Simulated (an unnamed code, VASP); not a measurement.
# Co in VASP and in the unnamed code

```
Co
1.0
     0.00000    1.76301    1.76301
     1.76301    0.00000    1.76301
     1.76301    1.76301    0.00000
Co
1
Cartesian
  0.0000 0.0000 0.0000
```

Alike in both runs: task relaxation of cell and atoms; functional PBE; k mesh 20 × 20 × 20; occupations gaussian, width 0.1 eV; collinear spin.

```csv
,VASP,unnamed code
version,VASP 6.6.1,unnamed code
potentials or method,"VASP PAW PBE potentials, release 64 (Co)","scalar-relativistic, plane waves, PAW"
plane-wave cutoff (eV),600,420
valence electrons in the cell,9,17
```

```csv
,VASP,unnamed code,unnamed code less VASP
"gap on the k mesh at the Fermi level, each at its own relaxed structure (eV)",none,none,-
net moment per atom (μB),1.63,1.64,+0.011
size of the moment on the site where the two differ most (μB),1.65,1.71,+0.061
relaxed volume (Å³/atom),10.86,10.91,+0.042
relaxed length of the cell vector where the two differ most in proportion (Å),2.486,2.489,+0.0032
```

Site moments also hang on the region over which each program counts them. A gap of «none» marks a metal or a gap that the smearing closes. VASP's potentials hold 9 valence electrons a cell and the unnamed code's 17, so a difference there can come from the potentials and not from the codes.

Run times:

- unnamed code: 70 s of wall time on 1 thread (processor not recorded), started by `dft run input.yaml --threads 1 --pin off --max-ram 1331MiB --backend cpu --events-out ev --progress --plain --runs-dir out`.

Each time is that of a single run on a host shared with other jobs, which can slow it. The unnamed code's time covers its whole relaxation, of 4 steps. The unnamed code was a development build.
